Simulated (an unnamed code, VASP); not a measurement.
WSe2 in VASP and in the unnamed code

```
CELL_PARAMETERS angstrom
3.27025 0.00000 0.00000
-1.63513 2.83212 0.00000
0.00000 0.00000 17.32767
ATOMIC_POSITIONS crystal
W 0.00000 0.00000 0.00000
Se 0.33333 0.66667 0.09843
Se 0.33333 0.66667 0.90157
```

Change from the starting cell: strain along c alone, the other axes held, atoms relaxed: +4.0 %.

Alike in both runs: task relaxation of the atoms; functional PBEsol; k mesh 12 × 12 × 2; occupations gaussian, width 0.02 eV; no spin polarisation.

|  | VASP | unnamed code |
| --- | --- | --- |
| version | VASP 6.6.1 | unnamed code |
| potentials or method | VASP PAW PBE potentials, release 64 (W_sv, Se) | scalar-relativistic, plane waves, PAW |
| plane-wave cutoff (eV) | 520 | 420 |
| valence electrons in the cell | 26 | 46 |

```tsv
	VASP	unnamed code	unnamed code less VASP
gap on the k mesh at the Fermi level, each at its own relaxed structure (eV)	1.68	1.69	+0.011
```

VASP's potentials were made for PBE, not for PBEsol. VASP's potentials hold 26 valence electrons a cell and the unnamed code's 46, so a difference there can come from the potentials and not from the codes. The unnamed code's warnings: stress scf threshold loose.

Spin-orbit coupling is off throughout.

Time and hardware:

|  | VASP | unnamed code |
| --- | --- | --- |
| wall time | not given | 35 s |
| run on | 1 core | 1 thread |
| processor | virtual AMD Turin | Intel Xeon Platinum 8488C (Sapphire Rapids) |
| launch command | `mpirun -np 1 vasp_std > vasp.out` | `dft run input.yaml --threads 1 --pin off --max-ram 2560MiB --backend cpu --events-out ev --progress --plain --runs-dir out` |

Each time is that of a single run on a shared host, so it is rough. The unnamed code's time covers its whole relaxation, of 4 steps. The unnamed code was a development build.
